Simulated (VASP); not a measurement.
A run of VASP 6.6.1 is set up as follows.

Contents of INCAR:

```
ALGO = Normal
EDIFF = 1E-7
ENCUT = 520
GGA = PE
ISIF = 2
ISMEAR = -1
LASPH = T
LCHARG = T
LELF = T
LREAL = F
LVHAR = T
LWAVE = F
NBANDS = 32
NELM = 60
PREC = Accurate
SIGMA = 0.1
```

File KPOINTS:

```
k-points
0
Gamma
  18 18 5
```

The input POSCAR:

```
Zn
1.0
    2.6581153434      0.0000000000      0.0000000000
   -1.3290576717      2.3019954136      0.0000000000
    0.0000000000      0.0000000000      9.9402089752
Zn
4
Direct
    1.0000000000      1.0000000000      1.0000000000
    1.0000000000      1.0000000000      0.5000000000
    0.3333333333      0.6666666667      0.2500000000
    0.6666666667      0.3333333333      0.7500000000
```

Potentials or basis: VASP PAW PBE potentials, release 64 (Zn).

Launch:

```sh
$ cat potpaw_PBE.64/Zn/POTCAR > POTCAR
$ mpirun -np 1 vasp_std > vasp.out
```

Q: Estimate the pressure.

A: 0.4 GPa.

Q: Estimate the band gap on the k mesh.

A: Zero (bands 24 and 25 overlap by 4.85 eV).

Stress tensor (GPa, compression positive):
```
-0.29  0.00  0.00
 0.00 -0.29  0.00
 0.00  0.00  1.76
```

Cost: the PBE single point behind this (4 atoms in its input) took 5.5 min of wall time on one MPI rank of AMD EPYC 9755. The host was shared, so the time is rough.
